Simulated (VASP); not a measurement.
Here is a VASP 6.6.1 calculation.

INCAR

```
SYSTEM = MoSeS
ALGO = Normal
DIPOL = 0.5 0.5 0.624
EDIFF = 1E-6
ENCUT = 400
GGA = PS
GGA_COMPAT = .FALSE.
IDIPOL = 3
ISIF = 2
ISMEAR = 0
IVDW = 12
LASPH = .TRUE.
LCHARG = .FALSE.
LDIPOL = .TRUE.
LREAL = .FALSE.
LWAVE = .FALSE.
NBANDS = 20
NELM = 120
NELMDL = -8
PREC = Accurate
SIGMA = 0.04
```

The input KPOINTS:

```
k-points
0
G
  12 12 1
  0 0 0
```

Contents of POSCAR:

```
MoSeS
1.0
    3.1497301957      0.0000000000      0.0000000000
   -1.5748650979      2.7277463646      0.0000000000
    0.0000000000      0.0000000000     24.5400000000
Se Mo S
1 1 1
Direct
    0.0000000000      0.0000000000      0.5569110021
    0.3333333333      0.6666666667      0.6265528895
    0.0000000000      0.0000000000      0.6893356744
```

Potentials or basis: VASP PAW PBE potentials, release 64 (Se, Mo_sv, S).

Command:

```sh
$ cat potpaw_PBE.64/Se/POTCAR potpaw_PBE.64/Mo_sv/POTCAR potpaw_PBE.64/S/POTCAR > POTCAR
$ mpirun -np 1 vasp_std > vasp.out
```

Question: Predict the band gap on the k mesh.

Answer: 1.69 eV, indirect (least direct gap 1.90 eV).

Question: What does it give for the largest force?

Answer: 0.136 eV/Å.

Question: Estimate the dispersion energy per atom.

Answer: -0.275 eV.

Forces on the atoms (eV/Å):
```
Se   0.000  0.000 -0.136
Mo   0.000  0.000  0.127
S    0.000  0.000  0.009
```

Caveat: the PAW data sets were made with another functional, which shifts forces and pressure a little.

Run time: the PBEsol+D3(BJ) single point behind this (3 atoms in its input) took 2.5 min (wall time) on one MPI rank of Intel Xeon 8259CL. The host was shared with other jobs.
